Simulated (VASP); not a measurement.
# SnO3 (Ama2) in VASP: single point with PBE

Aim: the single point of SnO3 with PBE.

Everything below comes from runs of VASP 6.6.1. Logs are shortened: lines on timing, memory, paths and dates and some standing lists are left out, and cuts for length are marked.

### Step 1. The cell of the first run

The structure is orthorhombic, space group Ama2 (No. 40). Conventional cell: a = 6.202 Å, b = 10.130 Å, c = 4.428 Å, α = 90.00°, β = 90.00°, γ = 90.00°. Sn (site symmetry m) has 5 O at 1.93 to 2.42 Å within 2.6 Å. Within 2.1 Å of O (site symmetry m) lie 1 O at 1.50 Å and 1 Sn at 2.02 Å. O (site symmetry 2) has 2 Sn at 1.93 Å within 2.6 Å. O (site symmetry m) has 1 O at 1.50 Å and 1 Sn at 2.05 Å within 2.1 Å.

The cell was generated, and may not be a known phase.

### Step 2. Single point, PBE

INCAR reads:

```
SYSTEM = SnO3
PREC = Accurate ; ENCUT = 520
EDIFF = 1E-6 ; ISMEAR = 0
SIGMA = 0.2 ; LREAL = .False.
LASPH = .True. ; NELM = 60
ALGO = Normal ; ISIF = 2
LWAVE = .False. ; LCHARG = .False.
GGA = PE ; NBANDS = 42
```

KPOINTS reads:

```
regular mesh
0
Gamma
  3 4 4
  0 0 0
```

POSCAR reads:

```
SnO3
1.0
    6.2022275565      0.0000000000      0.0000000000
    0.0000000000      5.0648686068      2.2141863650
    0.0000000000     -5.0648686068      2.2141863650
Sn O
2 6
Direct
    0.2500000000      0.4945316111      0.7089753212
    0.7500000000      0.7089753212      0.4945316111
    0.2500000000     -0.0673079286      0.1788753525
    0.7500000000      0.1788753525     -0.0673079286
    0.0000000000      0.5173247864      0.5173247864
    0.5000000000      0.5173247864      0.5173247864
    0.2500000000      0.0141669010      0.4985090899
    0.7500000000      0.4985090899      0.0141669010
```

Potentials or basis: VASP PAW PBE potentials, release 64 (Sn_d, O).

Command:

```bash
$ cat potpaw_PBE.64/Sn_d/POTCAR potpaw_PBE.64/O/POTCAR > POTCAR
$ mpirun -np 1 vasp_std > vasp.out
```

OUTCAR:

```text
SYSTEM = SnO3
   PREC = Accurate
   ENCUT = 520
   EDIFF = 1E-6
   ISMEAR = 0
   LREAL = .False.
   LASPH = .True.
   NELM = 60
   ISIF = 2
   GGA = PE

 ion  position               nearest neighbor table
   1  0.250  0.495  0.709-   5 1.93   6 1.93   3 2.02   7 2.05   3 2.42
   2  0.750  0.709  0.495-   5 1.93   6 1.93   4 2.02   8 2.05   4 2.42
   3  0.250  0.933  0.179-   7 1.50   1 2.02   1 2.42
   4  0.750  0.179  0.933-   8 1.50   2 2.02   2 2.42
   5  0.000  0.517  0.517-   1 1.93   2 1.93
   6  0.500  0.517  0.517-   1 1.93   2 1.93
   7  0.250  0.014  0.499-   3 1.50   1 2.05
   8  0.750  0.499  0.014-   4 1.50   2 2.05

  LATTYP: Found a base centered orthorhombic cell.
 ALAT       =     4.4283727300
 B/A-ratio  =     2.2874626485
 C/A-ratio  =     1.4005658364

  Lattice vectors:

 A1 = (   0.0000000000,   5.0648686068,   2.2141863650)
 A2 = (   0.0000000000,  -5.0648686068,   2.2141863650)
 A3 = (   6.2022275565,   0.0000000000,   0.0000000000)

Analysis of symmetry for initial positions (statically):
=====================================================================
 Subroutine PRICEL returns:
 Original cell was already a primitive cell.

 Routine SETGRP: Setting up the symmetry group for a
 base centered orthorhombic supercell.

 Subroutine GETGRP returns: Found  4 space group operations
 (whereof  2 operations were pure point group operations)
 out of a pool of  8 trial point group operations.

The static configuration has the point symmetry C_2 .
 The point group associated with its full space group is C_2v.

Analysis of symmetry for dynamics (positions and initial velocities):
=====================================================================
 Subroutine PRICEL returns:
 Original cell was already a primitive cell.

 Routine SETGRP: Setting up the symmetry group for a
 base centered orthorhombic supercell.

 Subroutine GETGRP returns: Found  4 space group operations
 (whereof  2 operations were pure point group operations)
 out of a pool of  8 trial point group operations.

The dynamic configuration has the point symmetry C_2 .
 The point group associated with its full space group is C_2v.

 Subroutine INISYM returns: Found  4 space group operations
 (whereof  2 operations are pure point group operations),
 and found     1 'primitive' translations

----------------------------------------------------------------------------------------

                                     Primitive cell

  volume of cell :     139.1105

  direct lattice vectors                    reciprocal lattice vectors
     6.202227556  0.000000000  0.000000000     0.161232394  0.000000000  0.000000000
     0.000000000  5.064868607  2.214186365     0.000000000  0.098719244  0.225816583
     0.000000000 -5.064868607  2.214186365     0.000000000 -0.098719244  0.225816583

  length of vectors
     6.202227556  5.527704339  5.527704339     0.161232394  0.246452061  0.246452061

  position of ions in fractional coordinates (direct lattice)
     0.250000000  0.494531611  0.708975321
     0.750000000  0.708975321  0.494531611
     0.250000000  0.932692071  0.178875353
     0.750000000  0.178875353  0.932692071
     0.000000000  0.517324786  0.517324786
     0.500000000  0.517324786  0.517324786
     0.250000000  0.014166901  0.498509090
     0.750000000  0.498509090  0.014166901

  ion indices of the primitive-cell ions
   primitive index   ion index
                 1           1
                 2           2
                 3           3
                 4           4
                 5           5
                 6           6
                 7           7
                 8           8

----------------------------------------------------------------------------------------

 KPOINTS: regular mesh

Automatic generation of k-mesh.
 Grid dimensions read from file:
 generate k-points for:    3    4    4

 Generating k-lattice:

  Cartesian coordinates                     Fractional coordinates (reciprocal lattice)
     0.053744131  0.000000000  0.000000000     0.333333333  0.000000000  0.000000000
     0.000000000  0.024679811  0.056454146     0.000000000  0.250000000  0.000000000
     0.000000000 -0.024679811  0.056454146     0.000000000  0.000000000  0.250000000

  Length of vectors
     0.053744131  0.061613015  0.061613015

  Shift w.r.t. Gamma in fractional coordinates (k-lattice)
     0.000000000  0.000000000  0.000000000

 Subroutine IBZKPT returns following result:
 ===========================================

 Found     14 irreducible k-points:

 Following reciprocal coordinates:
            Coordinates               Weight
  0.000000  0.000000  0.000000      1.000000
  0.333333  0.000000  0.000000      2.000000
  0.000000  0.250000 -0.000000      4.000000
  0.333333  0.250000 -0.000000      8.000000
  0.000000  0.500000 -0.000000      2.000000
  0.333333  0.500000 -0.000000      4.000000
  0.000000  0.250000  0.250000      2.000000
  0.333333  0.250000  0.250000      4.000000
  0.000000  0.500000  0.250000      4.000000
  0.333333  0.500000  0.250000      8.000000
  0.000000 -0.250000  0.250000      2.000000
  0.333333 -0.250000  0.250000      4.000000
  0.000000  0.500000  0.500000      1.000000
  0.333333  0.500000  0.500000      2.000000
   k-points           NKPTS =     14   k-points in BZ     NKDIM =     14   number of bands    NBANDS=     42
   number of dos      NEDOS =    301   number of ions     NIONS =      8
   total plane-waves  NPLWV =  84672
   dimension x,y,z NGX =    48 NGY =   42 NGZ =   42
   dimension x,y,z NGXF=    96 NGYF=   84 NGZF=   84
   ions per type =               2   6
   NGX,Y,Z   is equivalent  to a cutoff of  12.87, 12.63, 12.63 a.u.
   NGXF,Y,Z  is equivalent  to a cutoff of  25.73, 25.26, 25.26 a.u.
 SYSTEM =  SnO3
   PREC   = accura    normal or accurate (medium, high low for compatibility)
   ISTART =      0    job   : 0-new  1-cont  2-samecut
   ICHARG =      2    charge: 1-file 2-atom 10-const
   ISPIN  =      1    spin polarized calculation?
   LNONCOLLINEAR =      F non collinear calculations
   LSORBIT =      F    spin-orbit coupling
   LASPH  =      T    aspherical Exc in radial PAW
   ENCUT  =  520.0 eV  38.22 Ry    6.18 a.u.  11.53 10.28 10.28*2*pi/ulx,y,z
   NELM   =     60;   NELMIN=  2; NELMDL= -5     # of ELM steps
   EDIFF  = 0.1E-05   stopping-criterion for ELM
   LREAL  =      F    real-space projection
   EDIFFG = 0.1E-04   stopping-criterion for IOM
   NSW    =      0    number of steps for IOM
   IBRION =     -1    ionic relax: 0-MD 1-quasi-New 2-CG
   NFREE  =      0    steps in history (QN), initial steepest desc. (CG)
   ISIF   =      2    stress and relaxation
   ISYM   =      2    0-nonsym 1-usesym 2-fastsym
   POTIM  = 0.5000    time-step for ionic-motion
   TEBEG  =    0.0;   TEEND  =   0.0 temperature during run
   PSTRESS=    0.0 pullay stress
   NELECT =      64.0000    total number of electrons
   NUPDOWN=      -1.0000    fix difference up-down
   EMIN   =  10.00;   EMAX   =-10.00  energy-range for DOS
   EFERMI =   0.00;   METHOD = LEGACY
   ISMEAR =     0;   SIGMA  =   0.20  broadening in eV -4-tet -1-fermi 0-gaus
   EFERMI_NEDOS =   21; number of points for ismear=-14 and -15
   IALGO  =     38    algorithm
   IMIX   =      4    mixing-type and parameters
     AMIX     =   0.40;   BMIX     =  1.00
     AMIX_MAG =   1.60;   BMIX_MAG =  1.00
  volume/ion in A,a.u.               =      17.39       117.35
  Fermi-wavevector in a.u.,A,eV,Ry     =   1.263809  2.388253 21.731408  1.597213
  Thomas-Fermi vector in A             =   2.397147
   LORBIT       =      0    0 simple, 1 ext, 2 COOP (PROOUT), +10 PAW based schemes
   GGA     = PE    functional components
   LHFCALC =     F    Hartree Fock is set to
   AEXX    =    0.0000 exact exchange contribution
   IVDW    =     0    specifies the selected vdW correction
   LEPSILON=     F    determine dielectric tensor
   LRPA    =     F    only Hartree local field effects (RPA)
 non-spin polarized calculation
 Gauss-broadening in eV      SIGMA  =   0.20
  energy-cutoff  :      520.00
  volume of cell :      139.11
 maximum number of plane-waves:      3769
 NGX is ok and might be reduce to    48

 number of electron      64.0000015 magnetization

 Free energy of the ion-electron system (eV)
  ---------------------------------------------------
  ext. energy  EPLUGINS =         0.00000000
  ---------------------------------------------------
  free energy    TOTEN  =       -41.76143493 eV

  energy without entropy =      -41.76142745  energy(sigma->0) =      -41.76143119

 E-fermi :   2.0259     XC(G=0):  -8.5231

 val. band max:        1.4704795071   @ k =   0.0000   0.5000   0.5000
 cond. band min:       2.5460093373   @ k =   0.0000   0.0000   0.0000
 fundamental gap:      1.0755298302
 Fermi energy:         2.0258891572

 k-point     1 :       0.0000    0.0000    0.0000
  band No.  band energies     occupation
      1     -20.7146      2.00000
      2     -20.6648      2.00000
      3     -20.1307      2.00000
      4     -19.6169      2.00000
      5     -19.6140      2.00000
      6     -19.6099      2.00000
[... 34 lines left out ...]
     41      10.5997      0.00000
     42      10.7227      0.00000

 k-point     2 :       0.3333    0.0000    0.0000
  band No.  band energies     occupation
      1     -20.7058      2.00000
      2     -20.6819      2.00000
      3     -20.0330      2.00000
      4     -19.8002      2.00000
      5     -19.6117      2.00000
      6     -19.6105      2.00000
[... 34 lines left out ...]
     41      10.1629      0.00000
     42      10.6676      0.00000

 k-point     3 :       0.0000    0.2500   -0.0000
  band No.  band energies     occupation
      1     -20.5410      2.00000
      2     -20.4932      2.00000
      3     -20.1306      2.00000
      4     -19.7329      2.00000
      5     -19.6442      2.00000
      6     -19.6176      2.00000
[... 34 lines left out ...]
     41      10.1371      0.00000
     42      10.3971      0.00000

 k-point     4 :       0.3333    0.2500   -0.0000
  band No.  band energies     occupation
      1     -20.5337      2.00000
      2     -20.5115      2.00000
      3     -20.0399      2.00000
      4     -19.8435      2.00000
      5     -19.6451      2.00000
      6     -19.6416      2.00000
[... 394 lines left out ...]
     41      10.4221      0.00000
     42      11.3030      0.00000

 k-point    13 :       0.0000    0.5000    0.5000
  band No.  band energies     occupation
      1     -20.7162      2.00000
      2     -20.6712      2.00000
      3     -20.1302      2.00000
      4     -19.6189      2.00000
      5     -19.6160      2.00000
      6     -19.6048      2.00000
[... 34 lines left out ...]
     41      10.5113      0.00000
     42      11.4462      0.00000

 k-point    14 :       0.3333    0.5000    0.5000
  band No.  band energies     occupation
      1     -20.7066      2.00000
      2     -20.6844      2.00000
      3     -20.0373      2.00000
      4     -19.8042      2.00000
      5     -19.6117      2.00000
      6     -19.6071      2.00000
[... 34 lines left out ...]
     41      11.0292      0.00000
     42      11.6057      0.00000

------------------------ aborting loop because EDIFF is reached ----------------------------------------

  FORCE on cell =-STRESS in cart. coord.  units (eV):
  Direction    XX          YY          ZZ          XY          YZ          ZX
  --------------------------------------------------------------------------------------
  -------------------------------------------------------------------------------------
  Total        0.4396855      0.9968274      0.5292125      0.0000000      0.0000000      0.0000000
  in kB        5.0639886     11.4807567      6.0950965      0.0000000      0.0000000      0.0000000
  external PRESSURE =       7.5466140 kB  Pullay stress =       0.0000000 kB

 VOLUME and BASIS-vectors are now :
 -----------------------------------------------------------------------------
  energy-cutoff  :      520.00
  volume of cell :      139.11
      direct lattice vectors                 reciprocal lattice vectors
     6.202227556  0.000000000  0.000000000     0.161232394  0.000000000  0.000000000
     0.000000000  5.064868607  2.214186365     0.000000000  0.098719244  0.225816583
     0.000000000 -5.064868607  2.214186365     0.000000000 -0.098719244  0.225816583

 POSITION                                       TOTAL-FORCE (eV/Angst)
 -----------------------------------------------------------------------------------
      1.55056     -1.08613      2.66479         0.000000     -0.043353      0.031225
      4.65167      1.08613      2.66479         0.000000      0.043353      0.031225
      1.55056      3.81798      2.46122        -0.000000      0.075769     -0.048413
      4.65167     -3.81798      2.46122         0.000000     -0.075769     -0.048413
      0.00000      0.00000      2.29091         0.000000      0.000000     -0.027745
      3.10111      0.00000      2.29091         0.000000      0.000000     -0.027745
      1.55056     -2.45313      1.13516         0.000000     -0.145204      0.044933
      4.65167      2.45313      1.13516         0.000000      0.145204      0.044933
 -----------------------------------------------------------------------------------
    total drift:                                0.000000     -0.000000      0.000582

  FREE ENERGIE OF THE ION-ELECTRON SYSTEM (eV)
  ---------------------------------------------------
  free  energy   TOTEN  =       -41.7614349327 eV

  energy  without entropy=      -41.7614274479  energy(sigma->0) =      -41.76143119
```

Run time: 55 s. Hardware: 1 thread of Intel Xeon 6975P-C (Granite Rapids), shared host; peak memory 0.3 GiB.

What came out:

```
Free energy            : -41.7614 eV
Pressure               : 0.8 GPa
Largest force          : 0.152 eV/Å
Band gap on the k mesh : 1.08 eV (least direct gap 1.20 eV)
```

Forces in eV/Å, atoms in the order of the input:
```
Sn   0.000 -0.043  0.031
Sn   0.000  0.043  0.031
O    0.000  0.076 -0.048
O    0.000 -0.076 -0.048
O    0.000  0.000 -0.028
O    0.000  0.000 -0.028
O    0.000 -0.145  0.045
O    0.000  0.145  0.045
```

Caveat: spin-orbit coupling is left out, which moves the levels of the heavy elements.
